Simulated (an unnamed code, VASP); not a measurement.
One calculation of Ti8C5, two programs

```
Ti C
1.0
     3.03742    1.75365    4.90918
    -3.03742    1.75365    4.90918
     0.00000   -3.50731    4.90918
Ti C
8 5
Direct
  0.24971 0.76311 0.24971
  0.24971 0.24971 0.76311
  0.76311 0.24971 0.24971
  0.23689 0.75029 0.75029
  0.75029 0.23689 0.75029
  0.75029 0.75029 0.23689
  0.24471 0.24471 0.24471
  0.75529 0.75529 0.75529
  0.00000 0.00000 0.50000
  0.50000 0.00000 0.00000
  0.00000 0.50000 0.00000
  0.50000 0.50000 0.50000
  0.00000 0.00000 0.00000
```

Alike in both runs: task single point; functional PBEsol; k mesh 6 × 6 × 6; occupations gaussian, width 0.1 eV; no spin polarisation.

```csv
,VASP,unnamed code
version,VASP 6.6.1,unnamed code
potentials or method,"VASP PAW PBE potentials, release 64 (Ti_sv, C)","scalar-relativistic, plane waves, PAW"
plane-wave cutoff (eV),520,420
valence electrons in the cell,116,116
```

The unnamed code gave:

| Property | Result |
| --- | --- |
| gap on the k mesh at the Fermi level (eV) | none |
| pressure (GPa) | 0.0 |
| rms of the force components (eV/Å) | 0.000 |

**Question.** What did VASP give for the same quantities?

**Answer.** gap on the k mesh at the Fermi level (eV): none; pressure (GPa): 0.2; rms of the force components (eV/Å): 0.010.

VASP's potentials were made for PBE, not for PBEsol. Atom by atom the forces differ by 0.010 eV/Å (rms over components). A gap of «none» marks a metal or a gap that the smearing closes.

Cost of the runs:

- unnamed code: 52 s of wall time on 4 threads of an Intel Xeon at 2.5 GHz (Skylake/Cascade Lake), started by `dft run input.yaml --threads 4 --pin off --max-ram 10240MiB --backend cpu --events-out ev --progress --plain --runs-dir out`.

Each time is that of a single run on a shared host, so it is rough. A time includes anything else that the run computed. The unnamed code was a development build. These times show the scale of the cost.
